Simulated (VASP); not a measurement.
# Ir5Ru (P-3m1) in VASP: single point with PBE

Aim: the single point of Ir5Ru with PBE.

Everything below comes from runs of VASP 6.6.1. Logs are shortened: lines on timing, memory, paths and dates and some standing lists are left out, and cuts for length are marked.

### Step 1. The cell of the first run

The structure is trigonal, space group P-3m1 (No. 164). Conventional cell: a = 2.672 Å, b = 2.672 Å, c = 13.113 Å, α = 90.00°, β = 90.00°, γ = 120.00°. Within 3.5 Å of Ru (site symmetry -3m) lie 6 Ir at 2.65 Å and 6 Ru at 2.67 Å. Ir (site symmetry 3m) has 12 Ir at 2.67 to 2.70 Å within 3.5 Å. Ir (site symmetry 3m) has 3 Ru at 2.65 Å and 9 Ir at 2.67 to 2.70 Å within 3.5 Å. Within 3.5 Å of Ir (site symmetry -3m) lie 12 Ir at 2.67 to 2.68 Å.

### Step 2. Single point, PBE (13.51 Å³/atom)

Contents of INCAR:

```
PREC = Accurate
ENCUT = 560
EDIFF = 1E-6
ISMEAR = 0
SIGMA = 0.1
LREAL = F
LASPH = T
NELM = 120
ALGO = Normal
ISIF = 2
LWAVE = F
LCHARG = F
GGA = PE
NBANDS = 60
GGA_COMPAT = F
```

Contents of KPOINTS:

```
Automatic mesh
0
Gamma
  18 18 4
```

Contents of POSCAR:

```
Ir5Ru
1.0
    2.6720614239      0.0000000283      0.0000000000
   -1.3360307365      2.3140730594      0.0000000000
    0.0000000000      0.0000000000     13.1130020921
Ru Ir
1 5
Direct
    0.0000000000      0.0000000000      0.5000000000
    0.3333333333      0.6666666667      0.8328930979
    0.6666666667      0.3333333333      0.6638684456
    0.3333333333      0.6666666667      0.3361315544
    0.6666666667      0.3333333333      0.1671069021
    0.0000000000      0.0000000000      0.0000000000
```

Potentials or basis: VASP PAW PBE potentials, release 64 (Ru_sv, Ir_sv_GW).

Launch:

```bash
cat potpaw_PBE.64/Ru_sv/POTCAR potpaw_PBE.64/Ir_sv_GW/POTCAR > POTCAR
mpirun -np 1 vasp_std > vasp.out
```

OUTCAR:

```text
PREC = Accurate
   ENCUT = 560
   EDIFF = 1E-6
   ISMEAR = 0
   LREAL = F
   LASPH = T
   NELM = 120
   ISIF = 2
   GGA = PE

 ion  position               nearest neighbor table
   1  0.000  0.000  0.500-   3 2.65   4 2.65   3 2.65   4 2.65   3 2.65   4 2.65
   2  0.333  0.667  0.833-   6 2.68   6 2.68   6 2.68   3 2.70   3 2.70   3 2.70
   3  0.667  0.333  0.664-   1 2.65   1 2.65   1 2.65   2 2.70   2 2.70   2 2.70
   4  0.333  0.667  0.336-   1 2.65   1 2.65   1 2.65   5 2.70   5 2.70   5 2.70
   5  0.667  0.333  0.167-   6 2.68   6 2.68   6 2.68   4 2.70   4 2.70   4 2.70
   6  0.000  0.000  0.000-   2 2.68   5 2.68   5 2.68   2 2.68   5 2.68   2 2.68

  LATTYP: Found a hexagonal cell.
 ALAT       =     2.6720614239
 C/A-ratio  =     4.9074478509

  Lattice vectors:

 A1 = (   2.6720614239,   0.0000000283,   0.0000000000)
 A2 = (  -1.3360307365,   2.3140730594,   0.0000000000)
 A3 = (   0.0000000000,   0.0000000000,  13.1130020921)

Analysis of symmetry for initial positions (statically):
=====================================================================
 Subroutine PRICEL returns:
 Original cell was already a primitive cell.

 Routine SETGRP: Setting up the symmetry group for a
 hexagonal supercell.

 Subroutine GETGRP returns: Found 12 space group operations
 (whereof 12 operations were pure point group operations)
 out of a pool of 24 trial point group operations.

The static configuration has the point symmetry D_3d.

Analysis of symmetry for dynamics (positions and initial velocities):
=====================================================================
 Subroutine PRICEL returns:
 Original cell was already a primitive cell.

 Routine SETGRP: Setting up the symmetry group for a
 hexagonal supercell.

 Subroutine GETGRP returns: Found 12 space group operations
 (whereof 12 operations were pure point group operations)
 out of a pool of 24 trial point group operations.

The dynamic configuration has the point symmetry D_3d.

 Subroutine INISYM returns: Found 12 space group operations
 (whereof 12 operations are pure point group operations),
 and found     1 'primitive' translations

----------------------------------------------------------------------------------------

                                     Primitive cell

  volume of cell :      81.0822

  direct lattice vectors                    reciprocal lattice vectors
     2.672061424  0.000000028  0.000000000     0.374242892  0.216069240  0.000000000
    -1.336030736  2.314073059  0.000000000    -0.000000005  0.432138471  0.000000000
     0.000000000  0.000000000 13.113002092     0.000000000  0.000000000  0.076260188

  length of vectors
     2.672061424  2.672061424 13.113002092     0.432138471  0.432138471  0.076260188

  position of ions in fractional coordinates (direct lattice)
     0.000000000  0.000000000  0.500000000
     0.333333333  0.666666667  0.832893098
     0.666666667  0.333333333  0.663868446
     0.333333333  0.666666667  0.336131554
     0.666666667  0.333333333  0.167106902
     0.000000000  0.000000000  0.000000000

  ion indices of the primitive-cell ions
   primitive index   ion index
                 1           1
                 2           2
                 3           3
                 4           4
                 5           5
                 6           6

----------------------------------------------------------------------------------------

 KPOINTS: Automatic mesh

Automatic generation of k-mesh.
 Grid dimensions read from file:
 generate k-points for:   18   18    4

 Generating k-lattice:

  Cartesian coordinates                     Fractional coordinates (reciprocal lattice)
     0.020791272  0.012003847  0.000000000     0.055555556  0.000000000  0.000000000
    -0.000000000  0.024007693  0.000000000     0.000000000  0.055555556  0.000000000
     0.000000000  0.000000000  0.019065047     0.000000000  0.000000000  0.250000000

  Length of vectors
     0.024007693  0.024007693  0.019065047

  Shift w.r.t. Gamma in fractional coordinates (k-lattice)
     0.000000000  0.000000000  0.000000000

 Subroutine IBZKPT returns following result:
 ===========================================

 Found    138 irreducible k-points:

 Following reciprocal coordinates:
            Coordinates               Weight
  0.000000  0.000000  0.000000      1.000000
  0.055556  0.000000  0.000000      6.000000
  0.111111  0.000000  0.000000      6.000000
  0.166667  0.000000  0.000000      6.000000
  0.222222 -0.000000  0.000000      6.000000
  0.277778  0.000000  0.000000      6.000000
[... 16 lines left out ...]
  0.333333  0.111111  0.000000     12.000000
  0.388889  0.111111  0.000000     12.000000
 [... further k-points ...]
   k-points           NKPTS =    138   k-points in BZ     NKDIM =    138   number of bands    NBANDS=     60
   number of dos      NEDOS =    301   number of ions     NIONS =      6
   total plane-waves  NPLWV =  62208
   dimension x,y,z NGX =    24 NGY =   24 NGZ =  108
   dimension x,y,z NGXF=    48 NGYF=   48 NGZF=  216
   ions per type =               1   5
   NGX,Y,Z   is equivalent  to a cutoff of  14.93, 14.93, 13.69 a.u.
   NGXF,Y,Z  is equivalent  to a cutoff of  29.86, 29.86, 27.38 a.u.
 SYSTEM =  unknown system
   PREC   = accura    normal or accurate (medium, high low for compatibility)
   ISTART =      0    job   : 0-new  1-cont  2-samecut
   ICHARG =      2    charge: 1-file 2-atom 10-const
   ISPIN  =      1    spin polarized calculation?
   LNONCOLLINEAR =      F non collinear calculations
   LSORBIT =      F    spin-orbit coupling
   LASPH  =      T    aspherical Exc in radial PAW
   ENCUT  =  560.0 eV  41.16 Ry    6.42 a.u.   5.16  5.16 25.30*2*pi/ulx,y,z
   NELM   =    120;   NELMIN=  2; NELMDL= -5     # of ELM steps
   EDIFF  = 0.1E-05   stopping-criterion for ELM
   LREAL  =      F    real-space projection
   EDIFFG = 0.1E-04   stopping-criterion for IOM
   NSW    =      0    number of steps for IOM
   IBRION =     -1    ionic relax: 0-MD 1-quasi-New 2-CG
   NFREE  =      0    steps in history (QN), initial steepest desc. (CG)
   ISIF   =      2    stress and relaxation
   ISYM   =      2    0-nonsym 1-usesym 2-fastsym
   POTIM  = 0.5000    time-step for ionic-motion
   TEBEG  =    0.0;   TEEND  =   0.0 temperature during run
   PSTRESS=    0.0 pullay stress
   NELECT =     101.0000    total number of electrons
   NUPDOWN=      -1.0000    fix difference up-down
   EMIN   =  10.00;   EMAX   =-10.00  energy-range for DOS
   EFERMI =   0.00;   METHOD = LEGACY
   ISMEAR =     0;   SIGMA  =   0.10  broadening in eV -4-tet -1-fermi 0-gaus
   EFERMI_NEDOS =   21; number of points for ismear=-14 and -15
   IALGO  =     38    algorithm
   IMIX   =      4    mixing-type and parameters
     AMIX     =   0.40;   BMIX     =  1.00
     AMIX_MAG =   1.60;   BMIX_MAG =  1.00
  volume/ion in A,a.u.               =      13.51        91.19
  Fermi-wavevector in a.u.,A,eV,Ry     =   1.761463  3.328682 42.215480  3.102750
  Thomas-Fermi vector in A             =   2.830027
   LORBIT       =      0    0 simple, 1 ext, 2 COOP (PROOUT), +10 PAW based schemes
   GGA     = PE    functional components
   LHFCALC =     F    Hartree Fock is set to
   AEXX    =    0.0000 exact exchange contribution
   IVDW    =     0    specifies the selected vdW correction
   LEPSILON=     F    determine dielectric tensor
   LRPA    =     F    only Hartree local field effects (RPA)
 non-spin polarized calculation
 Gauss-broadening in eV      SIGMA  =   0.10
  energy-cutoff  :      560.00
  volume of cell :       81.08
 maximum number of plane-waves:      2462
 NGX is ok and might be reduce to    24

 number of electron     101.0000000 magnetization

 Free energy of the ion-electron system (eV)
  ---------------------------------------------------
  ext. energy  EPLUGINS =         0.00000000
  ---------------------------------------------------
  free energy    TOTEN  =       -56.07246167 eV

  energy without entropy =      -56.04991904  energy(sigma->0) =      -56.06119036

 E-fermi :  14.0247     XC(G=0): -14.7550

 val. band max:       14.0224905661   @ k =   0.2778   0.1111   0.0000
 cond. band min:      14.0258798888   @ k =   0.2222   0.0556   0.5000
 fundamental gap:      0.0033893227
 Fermi energy:        14.0247493996

 k-point     1 :       0.0000    0.0000    0.0000
  band No.  band energies     occupation
      1     -79.1228      2.00000
      2     -79.0195      2.00000
      3     -79.0144      2.00000
      4     -78.9778      2.00000
      5     -78.9767      2.00000
      6     -59.1805      2.00000
[... 52 lines left out ...]
     59      15.2071      0.00000
     60      15.2071      0.00000

 k-point     2 :       0.0556    0.0000    0.0000
  band No.  band energies     occupation
      1     -79.1211      2.00000
      2     -79.0179      2.00000
      3     -79.0128      2.00000
      4     -78.9766      2.00000
      5     -78.9751      2.00000
      6     -59.1768      2.00000
[... 52 lines left out ...]
     59      15.1851      0.00000
     60      15.8758      0.00000

 k-point     3 :       0.1111    0.0000    0.0000
  band No.  band energies     occupation
      1     -79.1157      2.00000
      2     -79.0125      2.00000
      3     -79.0076      2.00000
      4     -78.9724      2.00000
      5     -78.9713      2.00000
      6     -59.1661      2.00000
[... 1312 lines left out ...]
     59      19.1243      0.00000
     60      21.7090      0.00000

 k-point    24 :       0.3889    0.1111    0.0000
  band No.  band energies     occupation
      1     -79.0626      2.00000
      2     -78.9574      2.00000
      3     -78.9566      2.00000
      4     -78.9323      2.00000
      5     -78.9322      2.00000
      6     -59.0566      2.00000
[... 52 lines left out ...]
     59      19.4086      0.00000
     60      20.6201      0.00000

 [... further k-points ...]

------------------------ aborting loop because EDIFF is reached ----------------------------------------

  FORCE on cell =-STRESS in cart. coord.  units (eV):
  Direction    XX          YY          ZZ          XY          YZ          ZX
  --------------------------------------------------------------------------------------
  -------------------------------------------------------------------------------------
  Total       11.6180280     11.6180280     11.6091234     -0.0000000      0.0000000     -0.0000000
  in kB      229.5711781    229.5711781    229.3952258     -0.0000000      0.0000000     -0.0000000
  external PRESSURE =     229.5125273 kB  Pullay stress =       0.0000000 kB

 VOLUME and BASIS-vectors are now :
 -----------------------------------------------------------------------------
  energy-cutoff  :      560.00
  volume of cell :       81.08
      direct lattice vectors                 reciprocal lattice vectors
     2.672061424  0.000000028  0.000000000     0.374242892  0.216069240  0.000000000
    -1.336030736  2.314073059  0.000000000    -0.000000005  0.432138471  0.000000000
     0.000000000  0.000000000 13.113002092     0.000000000  0.000000000  0.076260188

 POSITION                                       TOTAL-FORCE (eV/Angst)
 -----------------------------------------------------------------------------------
      0.00000      0.00000      6.55650        -0.000000     -0.000000      0.000000
     -0.00000      1.54272     10.92173        -0.000000      0.000000      0.000783
      1.33603      0.77136      8.70531         0.000000      0.000000     -0.005530
     -0.00000      1.54272      4.40769        -0.000000     -0.000000      0.005530
      1.33603      0.77136      2.19127         0.000000     -0.000000     -0.000783
      0.00000      0.00000      0.00000         0.000000     -0.000000      0.000000
 -----------------------------------------------------------------------------------
    total drift:                                0.000000     -0.000000      0.000000

  FREE ENERGIE OF THE ION-ELECTRON SYSTEM (eV)
  ---------------------------------------------------
  free  energy   TOTEN  =       -56.0724616720 eV

  energy  without entropy=      -56.0499190432  energy(sigma->0) =      -56.06119036
```

Run time: 28 min. Hardware: 1 thread of Intel Xeon Platinum 8488C (Sapphire Rapids), shared host; peak memory 0.66 GiB.

Results:

```
Free energy            : -56.0725 eV
Pressure               : 23.0 GPa
Largest force          : 0.006 eV/Å
Band gap on the k mesh : zero (an odd number of electrons rules out a gap without spin polarisation)
```

Forces on the atoms (eV/Å):
```
Ru   0.000  0.000  0.000
Ir   0.000  0.000  0.001
Ir   0.000  0.000 -0.006
Ir   0.000  0.000  0.006
Ir   0.000  0.000 -0.001
Ir   0.000  0.000  0.000
```

Levels at points of the mesh, in eV from the Fermi level:
```csv
k point,band 48,band 49,band 50,band 51,band 52,band 53
"(0.00, 0.00, 0.00)",-1.33,-1.33,-1.32,-1.32,-0.87,-0.87
"(0.50, 0.00, 0.00)",1.11,1.13,1.18,1.24,1.37,1.53
"(0.00, 0.00, 0.50)",-1.33,-1.32,-1.32,-1.06,-1.06,-0.97
"(0.50, 0.00, 0.50)",0.84,1.06,1.17,1.25,1.38,1.48
```

Caveat: the cell stands under pressure; spin-orbit coupling is left out, which moves the levels of the heavy elements.
